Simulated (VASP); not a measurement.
Here is a VASP 6.6.1 calculation.

The input INCAR:

```
  ALGO = Normal
  EDIFF = 1E-6
  EDIFFG = -0.01
  ENCUT = 600
  GGA = PS
  IBRION = 2
  ISIF = 3
  ISMEAR = -1
  LASPH = T
  LCHARG = F
  LREAL = F
  LWAVE = F
  NELM = 60
  NSW = 80
  PREC = Accurate
  SIGMA = 0.1
```

File KPOINTS:

```
k-points
0
Gamma
  6 6 6
```

Contents of POSCAR:

```
Mn
1.0
    4.5467736727      0.0000000000      0.0000000000
    0.0000000000      4.5467736727      0.0000000000
    0.0000000000      0.0000000000      4.5467736727
Mn
8
Direct
    0.0000000000      0.0000000000      0.0000000000
    0.5000000000      0.5000000000      0.5000000000
    0.2500000000      0.0000000000      0.5000000000
    0.7500000000      0.0000000000      0.5000000000
    0.5000000000      0.2500000000      0.0000000000
    0.5000000000      0.7500000000      0.0000000000
    0.0000000000      0.5000000000      0.2500000000
    0.0000000000      0.5000000000      0.7500000000
```

Potentials or basis: VASP PAW PBE potentials, release 64 (Mn_pv).

Launch:

```bash
$ cat potpaw_PBE.64/Mn_pv/POTCAR > POTCAR
$ mpirun -np 1 vasp_std > vasp.out
```

Estimate the space group after relaxing (to 0.1 Å).

Pm-3n (No. 223).

Estimate the relaxed volume.

10.41 Å³/atom.

Final structure:
```cif
data_structure
_symmetry_space_group_name_H-M 'P 1'
_symmetry_Int_Tables_number 1
_cell_length_a 4.3666
_cell_length_b 4.3666
_cell_length_c 4.3666
_cell_angle_alpha 90.000
_cell_angle_beta 90.000
_cell_angle_gamma 90.000
_cell_volume 83.26
loop_
_atom_site_label
_atom_site_type_symbol
_atom_site_fract_x
_atom_site_fract_y
_atom_site_fract_z
_atom_site_occupancy
Mn1 Mn 0.00000 0.00000 0.00000 1
Mn2 Mn 0.50000 0.50000 0.50000 1
Mn3 Mn 0.25000 0.00000 0.50000 1
Mn4 Mn 0.75000 0.00000 0.50000 1
Mn5 Mn 0.50000 0.25000 0.00000 1
Mn6 Mn 0.50000 0.75000 0.00000 1
Mn7 Mn 0.00000 0.50000 0.25000 1
Mn8 Mn 0.00000 0.50000 0.75000 1
```

Caveat: the PAW data sets were made with another functional, which shifts forces and pressure a little; the run has no spin polarisation. Spin polarisation is off, so any magnetic state and its effect on volume and gap are missing.

Time and hardware: the PBEsol cell relaxation behind this (8 atoms in its input) took 14 min (wall time) on one MPI rank of Intel Xeon 6975P-C (Granite Rapids). The host was shared with other jobs.
